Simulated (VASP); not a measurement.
The system is Cs2NdSe.

```xyz
4
Lattice="5.1054 0.0000 0.0000 0.0000 5.1054 0.0000 0.0000 0.0000 6.9218" Properties=species:S:1:pos:R:3 pbc="T T T"
Cs    0.0000    0.0000    1.5912
Cs    0.0000    0.0000    5.3306
Nd    2.5527    2.5527    0.0000
Se    2.5527    2.5527    3.4609
```

The cell was built from a structure type or drawn by symmetry, and may not be a known phase.

```yaml
Program: VASP 6.6.1
Task: relaxation of cell and atoms
Functional: PBE
Potentials_or_basis: VASP PAW PBE potentials, release 64 (Cs_sv, Nd_3, Se), 4f in core
Cutoff: 500 eV
k_mesh: 4 × 4 × 4
Occupations: gaussian, width 0.1 eV
Spin: no spin polarisation
```

At the start: pressure -0.3 GPa; volume 45.10 Å³/atom.

Task: Where does the relaxation end?

Result: Over 7 steps the energy falls by 101.4 meV/atom and the volume is 43.94 Å³/atom (-2.6 %); space group P4/mmm (No. 123, to 0.1 Å) before and after.

The path:
| step | energy change (eV) | largest force (eV/Å) | pressure (GPa) | volume (Å³) |
| --- | --- | --- | --- | --- |
| 1 | 0.0000 | 1.8196 | -0.28 | 180.42 |
| 2 | -0.2800 | 1.0649 | -0.36 | 178.34 |
| 3 | -0.3786 | 0.5137 | 0.27 | 175.08 |
| 4 | -0.4013 | 0.1888 | -0.10 | 176.27 |
| 5 | -0.4033 | 0.0596 | -0.04 | 176.03 |
| 6 | -0.4033 | 0.0106 | -0.01 | 175.94 |
| 7 | -0.4057 | 0.0062 | -0.07 | 175.77 |

Final structure:
```
CELL_PARAMETERS angstrom
5.12736 0.00000 0.00000
0.00000 5.12736 0.00000
0.00000 0.00000 6.68587
ATOMIC_POSITIONS crystal
Cs 0.00000 0.00000 0.25752
Cs 0.00000 0.00000 0.74248
Nd 0.50000 0.50000 0.00000
Se 0.50000 0.50000 0.50000
```

Caveat: the run has no spin polarisation.

The PBE cell relaxation behind this (4 atoms in its input) needed 5 min of wall time on one MPI rank of Intel Xeon Platinum 8259CL (Skylake/Cascade Lake). Launch command: `mpirun -np 1 vasp_std > vasp.out`. The host was shared with other jobs.
